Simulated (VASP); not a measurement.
Wanted: the native input for a VASP 6.6.1 run.

| Property | Result |
| --- | --- |
| Task | single point |
| Functional | LDA |
| Potentials or basis | VASP PAW LDA potentials, release 64 (Ga_d) |
| Cutoff | 500 eV |
| k mesh | 6 × 6 × 6 |
| Occupations | methfessel-paxton, width 0.05 eV |
| Spin | no spin polarisation |
| Dipole correction | no |
| Further INCAR settings | ALGO = Normal; EDIFF = 1e-06; NBANDS = 12 |

The structure of Ga lies in POSCAR:

```
Ga
1.0
    0.0000000000      3.6903230000      3.6903230000
    3.6903230000      0.0000000000      3.6903230000
    3.6903230000      3.6903230000      0.0000000000
Ga
1
Direct
    0.0000000000      0.0000000000      0.0000000000
```

These files were run (other wordings do the same):

INCAR

```
SYSTEM = Ga
PREC = Accurate
ENCUT = 500
EDIFF = 1E-6
ISMEAR = 1
SIGMA = 0.05
LREAL = .FALSE.
LASPH = .TRUE.
NELM = 120
ALGO = Normal
ISIF = 2
LWAVE = .FALSE.
LCHARG = .TRUE.
LELF = .TRUE.
LVHAR = .TRUE.
NBANDS = 12
GGA_COMPAT = .FALSE.
```

KPOINTS

```
Automatic mesh
0
G
  6 6 6
  0 0 0
```

Potentials or basis: VASP PAW LDA potentials, release 64 (Ga_d).

Run with:

```bash
$ cat potpaw_LDA.64/Ga_d/POTCAR > POTCAR
$ mpirun -np 1 vasp_std > vasp.out
```

Results of the run:

```
Pressure : -1.9 GPa
```

Run time: 8.4 s on 1 thread of Intel(R) Xeon(R) 6975P-C (Granite Rapids), on a shared host, peak memory 0.18 GiB.
